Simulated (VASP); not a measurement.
# Fe2BS3 (Cmcm) in VASP: single point with r2SCAN

Aim: the single point of Fe2BS3 with r2SCAN.

Everything below comes from runs of VASP 6.6.1. Logs are shortened: lines on timing, memory, paths and dates and some standing lists are left out, and cuts for length are marked.

## 1. The cell of the first run

Symmetry: Cmcm, No. 63, orthorhombic system. Conventional cell: a = 7.960 Å, b = 10.168 Å, c = 4.791 Å, α = 90.00°, β = 90.00°, γ = 90.00°. Within 4.1 Å of B (site symmetry m2m) lie 12 S at 2.98 to 4.05 Å and 8 Fe at 3.55 to 3.62 Å. Within 2.7 Å of Fe (site symmetry 2) lie 4 S at 2.06 to 2.07 Å and 3 Fe at 2.40 to 2.45 Å. S (site symmetry m) has 2 Fe at 2.06 Å within 2.7 Å. S (site symmetry m2m) has 4 Fe at 2.07 Å within 2.7 Å.

## 2. Single point, r2SCAN

The input, POSCAR:

```
Fe2BS3
1.0
    3.9801350000      5.0837520000      0.0000000000
    3.9801350000     -5.0837520000      0.0000000000
    0.0000000000      0.0000000000     -4.7905720000
B Fe S
2 4 6
Direct
    0.6859000000      0.3141000000      0.7500000000
    0.3141000000      0.6859000000      0.2500000000
    0.8464000000      0.8464000000      0.0000000000
    0.1536000000      0.1536000000      0.5000000000
    0.1536000000      0.1536000000      0.0000000000
    0.8464000000      0.8464000000      0.5000000000
    0.5842000000      0.8306000000      0.7500000000
    0.4158000000      0.1694000000      0.2500000000
    0.8306000000      0.5842000000      0.2500000000
    0.1694000000      0.4158000000      0.7500000000
    0.1147000000      0.8853000000      0.7500000000
    0.8853000000      0.1147000000      0.2500000000
```

The input, INCAR.step1:

```
SYSTEM = Fe2BS3
ALGO = Normal ; EDIFF = 1E-4
ENCUT = 520 ; GGA = PE
ISMEAR = 1 ; LASPH = .TRUE.
LCHARG = .FALSE. ; LREAL = .FALSE.
LWAVE = .TRUE. ; NBANDS = 49
NELM = 100 ; PREC = Accurate
SIGMA = 0.2117
```

The input, INCAR.step2:

```
SYSTEM = Fe2BS3
ALGO = Normal ; EDIFF = 1E-6
ENCUT = 520 ; ISIF = 2
ISMEAR = 1 ; ISTART = 1
LASPH = .TRUE. ; LCHARG = .FALSE.
LMIXTAU = .TRUE. ; LREAL = .FALSE.
LWAVE = .FALSE. ; METAGGA = R2SCAN
NBANDS = 49 ; NELM = 100
PREC = Accurate ; SIGMA = 0.2117
```

The input, KPOINTS:

```
k-points
0
G
  4 4 6
  0 0 0
```

Potentials or basis: VASP PAW PBE potentials, release 64 (B, Fe, S).

The run is started by

```bash
$ cat potpaw_PBE.64/B/POTCAR potpaw_PBE.64/Fe/POTCAR potpaw_PBE.64/S/POTCAR > POTCAR
$ cp INCAR.step1 INCAR
$ mpirun -np 1 vasp_std > vasp.out
$ cp INCAR.step2 INCAR
$ mpirun -np 1 vasp_std > vasp.out
```

OUTCAR:

```text
SYSTEM = Fe2BS3
   EDIFF = 1E-6
   ENCUT = 520
   ISIF = 2
   ISMEAR = 1
   ISTART = 1
   LASPH = .TRUE.
   LREAL = .FALSE.
   METAGGA = R2SCAN
   NELM = 100
   PREC = Accurate

 ion  position               nearest neighbor table
   1  0.686  0.314  0.750-
   2  0.314  0.686  0.250-
   3  0.846  0.846  0.000-   7 2.06   9 2.06  11 2.07  12 2.07   6 2.40   6 2.40   5 2.45
   4  0.154  0.154  0.500-   8 2.06  10 2.06  11 2.07  12 2.07   5 2.40   5 2.40   6 2.45
   5  0.154  0.154  0.000-   8 2.06  10 2.06  11 2.07  12 2.07   4 2.40   4 2.40   3 2.45
   6  0.846  0.846  0.500-   7 2.06   9 2.06  11 2.07  12 2.07   3 2.40   3 2.40   4 2.45
   7  0.584  0.831  0.750-   3 2.06   6 2.06
   8  0.416  0.169  0.250-   4 2.06   5 2.06
   9  0.831  0.584  0.250-   3 2.06   6 2.06
  10  0.169  0.416  0.750-   4 2.06   5 2.06
  11  0.115  0.885  0.750-   3 2.07   4 2.07   5 2.07   6 2.07
  12  0.885  0.115  0.250-   3 2.07   4 2.07   5 2.07   6 2.07

  LATTYP: Found a base centered orthorhombic cell.
 ALAT       =     7.9602700000
 B/A-ratio  =     1.2772812982
 C/A-ratio  =     0.6018102401

  Lattice vectors:

 A1 = (   3.9801350000,   5.0837520000,   0.0000000000)
 A2 = (   3.9801350000,  -5.0837520000,   0.0000000000)
 A3 = (   0.0000000000,   0.0000000000,  -4.7905720000)

Analysis of symmetry for initial positions (statically):
=====================================================================
 Subroutine PRICEL returns:
 Original cell was already a primitive cell.

 Routine SETGRP: Setting up the symmetry group for a
 base centered orthorhombic supercell.

 Subroutine GETGRP returns: Found  8 space group operations
 (whereof  4 operations were pure point group operations)
 out of a pool of  8 trial point group operations.

The static configuration has the point symmetry C_2h.
 The point group associated with its full space group is D_2h.

Analysis of symmetry for dynamics (positions and initial velocities):
=====================================================================
 Subroutine PRICEL returns:
 Original cell was already a primitive cell.

 Routine SETGRP: Setting up the symmetry group for a
 base centered orthorhombic supercell.

 Subroutine GETGRP returns: Found  8 space group operations
 (whereof  4 operations were pure point group operations)
 out of a pool of  8 trial point group operations.

The dynamic configuration has the point symmetry C_2h.
 The point group associated with its full space group is D_2h.

 Subroutine INISYM returns: Found  8 space group operations
 (whereof  4 operations are pure point group operations),
[... 130 lines left out ...]
   EFERMI =   0.00;   METHOD = LEGACY
   ISMEAR =     1;   SIGMA  =   0.21  broadening in eV -4-tet -1-fermi 0-gaus
   EFERMI_NEDOS =   21; number of points for ismear=-14 and -15
   IALGO  =     38    algorithm
   IMIX   =      4    mixing-type and parameters
     AMIX     =   0.40;   BMIX     =  1.00
     AMIX_MAG =   1.60;   BMIX_MAG =  1.00
  volume/ion in A,a.u.               =      16.16       109.02
  Fermi-wavevector in a.u.,A,eV,Ry     =   1.187551  2.244146 19.187985  1.410277
  Thomas-Fermi vector in A             =   2.323700
   LORBIT       =      0    0 simple, 1 ext, 2 COOP (PROOUT), +10 PAW based schemes
   METAGGA = R2SCAN    functional components
   LHFCALC =     F    Hartree Fock is set to
   AEXX    =    0.0000 exact exchange contribution
   IVDW    =     0    specifies the selected vdW correction
   LEPSILON=     F    determine dielectric tensor
   LRPA    =     F    only Hartree local field effects (RPA)
 non-spin polarized calculation
 Methfessel and Paxton  Order N= 1 SIGMA  =   0.21
  energy-cutoff  :      520.00
  volume of cell :      193.87
 maximum number of plane-waves:      5246
   NGX = 25   NGY = 25   NGZ = 17

 number of electron      74.0000032 magnetization

 Free energy of the ion-electron system (eV)
  ---------------------------------------------------
  ext. energy  EPLUGINS =         0.00000000
  ---------------------------------------------------
  free energy    TOTEN  =      -111.93211778 eV

  energy without entropy =     -111.93207508  energy(sigma->0) =     -111.93210355

 E-fermi :   4.8133     XC(G=0): -10.9080

 val. band max:        4.8114497679   @ k =   0.2500   0.0000   0.3333
 cond. band min:       4.8326087494   @ k =   0.5000   0.0000   0.3333
 fundamental gap:      0.0211589815
 Fermi energy:         4.8133461023

 k-point     1 :       0.0000    0.0000    0.0000
  band No.  band energies     occupation
      1     -11.4656      2.00000
      2     -10.2203      2.00000
      3      -9.2734      2.00000
      4      -9.2175      2.00000
      5      -8.8754      2.00000
      6      -8.7837      2.00000
[... 1237 lines left out ...]
     48       7.0896     -0.00000
     49       7.3992     -0.00000

 [... further k-points ...]

------------------------ aborting loop because EDIFF is reached ----------------------------------------

  FORCE on cell =-STRESS in cart. coord.  units (eV):
  Direction    XX          YY          ZZ          XY          YZ          ZX
  --------------------------------------------------------------------------------------
  -------------------------------------------------------------------------------------
  Total        8.2043123      9.0665771     18.2249361      0.0000000      0.0000000      0.0000000
  in kB       67.8036757     74.9297724    150.6180671      0.0000000      0.0000000      0.0000000
  external PRESSURE =      97.7838384 kB  Pullay stress =       0.0000000 kB

 VOLUME and BASIS-vectors are now :
 -----------------------------------------------------------------------------
  energy-cutoff  :      520.00
  volume of cell :      193.87
      direct lattice vectors                 reciprocal lattice vectors
     3.980135000  5.083752000  0.000000000     0.125623880  0.098352555  0.000000000
     3.980135000 -5.083752000  0.000000000     0.125623880 -0.098352555  0.000000000
     0.000000000  0.000000000 -4.790572000     0.000000000  0.000000000 -0.208743340

 POSITION                                       TOTAL-FORCE (eV/Angst)
 -----------------------------------------------------------------------------------
      3.98014      1.89014     -3.59293        -0.000000      0.022640     -0.000000
      3.98014     -1.89014     -1.19764        -0.000000     -0.022640     -0.000000
      6.73757      0.00000      0.00000        -0.710994      0.000000      0.000000
      1.22270      0.00000     -2.39529         0.710994      0.000000      0.000000
      1.22270      0.00000      0.00000         0.710994      0.000000     -0.000000
      6.73757      0.00000     -2.39529        -0.710994      0.000000     -0.000000
      5.63109     -1.25264     -3.59293        -0.624861     -0.658010      0.000000
      2.32918      1.25264     -1.19764         0.624861      0.658010     -0.000000
      5.63109      1.25264     -1.19764        -0.624861      0.658010     -0.000000
      2.32918     -1.25264     -3.59293         0.624861     -0.658010      0.000000
      3.98014     -3.91754     -3.59293        -0.000000      1.957356      0.000000
      3.98014      3.91754     -1.19764        -0.000000     -1.957356     -0.000000
 -----------------------------------------------------------------------------------
    total drift:                                0.000000     -0.000000      0.000000

  FREE ENERGIE OF THE ION-ELECTRON SYSTEM (eV)
  ---------------------------------------------------
  free  energy   TOTEN  =      -111.9321177790 eV

  energy  without entropy=     -111.9320750773  energy(sigma->0) =     -111.93210355
```

OSZICAR.step1:

```text
N       E                     dE             d eps       ncg     rms          rms(c)
DAV:   1     0.675300881763E+03    0.67530E+03   -0.30793E+04  2744   0.150E+03
DAV:   2     0.303013083693E+02   -0.64500E+03   -0.62221E+03  2746   0.372E+02
DAV:   3    -0.635739333941E+02   -0.93875E+02   -0.87870E+02  3726   0.153E+02
DAV:   4    -0.706232901552E+02   -0.70494E+01   -0.69219E+01  3770   0.448E+01
DAV:   5    -0.709413563722E+02   -0.31807E+00   -0.31684E+00  4279   0.860E+00    0.404E+01
DAV:   6    -0.775571532728E+02   -0.66158E+01   -0.10778E+02  4267   0.117E+02    0.396E+01
DAV:   7    -0.643391136477E+02    0.13218E+02   -0.73726E+01  4648   0.124E+02    0.157E+01
DAV:   8    -0.645948041812E+02   -0.25569E+00   -0.13034E+01  4165   0.182E+01    0.649E+00
DAV:   9    -0.642430548790E+02    0.35175E+00   -0.11036E+00  4304   0.860E+00    0.197E+00
DAV:  10    -0.642297900340E+02    0.13265E-01   -0.16742E-01  4328   0.235E+00    0.100E+00
DAV:  11    -0.642291748283E+02    0.61521E-03   -0.12857E-02  4360   0.978E-01    0.368E-01
DAV:  12    -0.642291593820E+02    0.15446E-04   -0.27878E-03  4208   0.535E-01    0.171E-01
DAV:  13    -0.642291299239E+02    0.29458E-04   -0.41878E-04  3056   0.109E-01
   1 F= -.64229130E+02 E0= -.64231096E+02  d E =0.589846E-02
```

Wall time 27 min (1 thread of Oxide Virtual Turin-like, shared host); peak memory 0.41 GiB.

What came out:

| Property | Result |
| --- | --- |
| Free energy | -111.9321 eV |
| Pressure | 9.8 GPa |
| Largest force | 1.957 eV/Å |
| Band gap on the k mesh | zero (bands 37 and 38 overlap by 0.43 eV) |

Forces in eV/Å, atoms in the order of the input:
```
B    0.000  0.023  0.000
B    0.000 -0.023  0.000
Fe  -0.711  0.000  0.000
Fe   0.711  0.000  0.000
Fe   0.711  0.000  0.000
Fe  -0.711  0.000  0.000
S   -0.625 -0.658  0.000
S    0.625  0.658  0.000
S   -0.625  0.658  0.000
S    0.625 -0.658  0.000
S    0.000  1.957  0.000
S    0.000 -1.957  0.000
```

Caveat: the cell stands under pressure; the PAW data sets were made with another functional, which shifts forces and pressure a little; the run has no spin polarisation. With open d or f shells a metallic result of r2SCAN can be an artefact of self-interaction; +U or a hybrid may open a gap.
